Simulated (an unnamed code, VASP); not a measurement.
Two plane-wave programs on ZnSe

```
CELL_PARAMETERS angstrom
0.00000 2.78367 2.78367
2.78367 0.00000 2.78367
2.78367 2.78367 0.00000
ATOMIC_POSITIONS crystal
Zn 0.00000 0.00000 0.00000
Se 0.25000 0.25000 0.25000
```

Alike in both runs: functional LDA; k mesh 8 × 8 × 8; occupations gaussian, width 0.02 eV; no spin polarisation.

The unnamed code relaxed the structure, and its values are those at the end. VASP's run is a single point on that final structure, the one shown.

|  | VASP | unnamed code |
| --- | --- | --- |
| version | VASP 6.6.1 | unnamed code |
| potentials or method | VASP PAW LDA potentials, release 64 (Zn, Se), cutoff 520 eV | scalar-relativistic, plane waves, PAW |
| valence electrons in the cell | 18 | 28 |

VASP gave:

```
gap on the k mesh at the Fermi level (eV) : 1.29
least direct gap on the mesh (eV)         : 1.29
pressure (GPa)                            : 0.4
```

**Question.** What did the unnamed code give for the same quantities?

**Answer.** gap on the k mesh at the Fermi level (eV): 1.25; least direct gap on the mesh (eV): 1.25; pressure (GPa): 0.0.

LDA's correlation is that of Perdew and Zunger in VASP and of Perdew and Wang (1992) in the unnamed code. VASP's potentials hold 18 valence electrons a cell and the unnamed code's 28, so a difference there can come from the potentials and not from the codes.

Run times:

|  | unnamed code | VASP |
| --- | --- | --- |
| wall time | 9.5 s | not given |
| run on | 2 threads | 1 core |
| processor | AMD EPYC 7R43 (Zen 3) | Intel Xeon Platinum 8259CL (Skylake/Cascade Lake) |
| launch command | `dft run input.yaml --threads 2 --pin off --max-ram 6144MiB --backend cpu --events-out ev --progress --plain --runs-dir out` | `mpirun -np 1 vasp_std > vasp.out` |

Each run was timed once on a host shared with other jobs, which can slow it. The unnamed code's time covers its whole relaxation, of 5 steps. The unnamed code was a development build.
